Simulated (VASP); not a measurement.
A run of VASP 6.6.1 is set up as follows.

Contents of INCAR:

```
SYSTEM = Au
  ALGO = Normal
  EDIFF = 1E-6
  ENCUT = 500
  GGA = CA
  GGA_COMPAT = .FALSE.
  ISIF = 2
  ISMEAR = 0
  LASPH = .TRUE.
  LCHARG = .TRUE.
  LELF = .TRUE.
  LREAL = .FALSE.
  LVHAR = .TRUE.
  LWAVE = .FALSE.
  NBANDS = 30
  NELM = 120
  PREC = Accurate
  SIGMA = 0.1
```

The input KPOINTS:

```
k-points
0
G
  9 9 14
  0 0 0
```

POSCAR

```
Au
1.0
    5.4157504644      0.0000000000      0.0000000000
   -2.7078752322      4.6901774827      0.0000000000
   -1.3539376161      0.7816962471      2.4988815607
Au
4
Direct
    0.0000000000      0.5000000000      0.0000000000
    0.5000000000      0.5000000000      0.0000000000
    0.0000000000      0.0000000000      0.0000000000
    0.5000000000      0.0000000000      0.0000000000
```

Potentials or basis: VASP PAW LDA potentials, release 64 (Au).

Command:

```bash
$ cat potpaw_LDA.64/Au/POTCAR > POTCAR
$ mpirun -np 1 vasp_std > vasp.out
```

Q: Predict the band gap on the k mesh.

A: Zero (bands 22 and 23 overlap by 4.91 eV).

Q: Estimate the pressure.

A: 13.9 GPa.

Stress tensor (GPa, compression positive):
```
19.54  0.12  0.39
 0.12 19.68 -0.23
 0.39 -0.23  2.50
```

Caveat: the stress differs along the axes, from 2 to 20 GPa; spin-orbit coupling is left out, which moves the levels of the heavy elements.

A run of the LDA single point behind this (4 atoms in its input) took 6.9 min (wall time) on one MPI rank of Intel Xeon Platinum 8488C (Sapphire Rapids). The host was shared with other jobs.
